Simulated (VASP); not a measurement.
Sr2Be2Te3: single point with PBE

The system is Sr2Be2Te3.

```
CELL_PARAMETERS angstrom
6.70186 0.00000 0.00000
-3.35093 5.80398 0.00000
0.00000 0.00000 6.43884
ATOMIC_POSITIONS crystal
Sr 0.66667 0.33333 0.50000
Sr 0.66667 0.33333 0.00000
Be 0.00000 0.00000 0.19914
Be 0.00000 0.00000 0.80086
Te 0.16551 0.83449 0.50000
Te 0.16551 0.33101 0.50000
Te 0.66899 0.83449 0.50000
```

The cell was generated, and may not be a known phase.

```
Program                : VASP 6.6.1
Task                   : single point
Functional             : PBE
Potentials or basis    : VASP PAW PBE potentials, release 64 (Sr_sv, Be, Te)
Cutoff                 : 520 eV
k mesh                 : 3 × 3 × 3
Occupations            : gaussian, width 0.2 eV
Spin                   : no spin polarisation
Dipole correction      : no
Further INCAR settings : ALGO = Normal; EDIFF = 1e-07; NBANDS = 30
```

The pressure is 0.3 GPa and the largest force is 0.034 eV/Å. The band gap on the k mesh is zero (bands 21 and 22 overlap by 1.08 eV).

Forces in eV/Å, atoms in the order of the input:
```
Sr   0.000  0.000  0.000
Sr   0.000  0.000  0.000
Be   0.000  0.000  0.016
Be   0.000  0.000 -0.016
Te   0.030 -0.017  0.000
Te   0.000  0.034  0.000
Te  -0.030 -0.017  0.000
```

Stress tensor (GPa, compression positive):
```
0.38 0.00 0.00
0.00 0.38 0.00
0.00 0.00 0.18
```

Levels at points of the mesh, in eV from the Fermi level:
| k point | band 19 | band 20 | band 21 | band 22 | band 23 | band 24 |
| --- | --- | --- | --- | --- | --- | --- |
| (0.00, 0.00, 0.00) | -0.91 | 0.01 | 0.01 | 0.08 | 0.39 | 0.39 |

Run time: 94 s on 1 thread of Intel(R) Xeon(R) Platinum 8259CL CPU @ 2.50GHz (Skylake/Cascade Lake), on a shared host, peak memory 0.35 GiB.

Caveat: the k points lie up to 0.36 Å⁻¹ apart, too coarse for converged energies and pressures of a metal; spin-orbit coupling is left out, which moves the levels of the heavy elements.
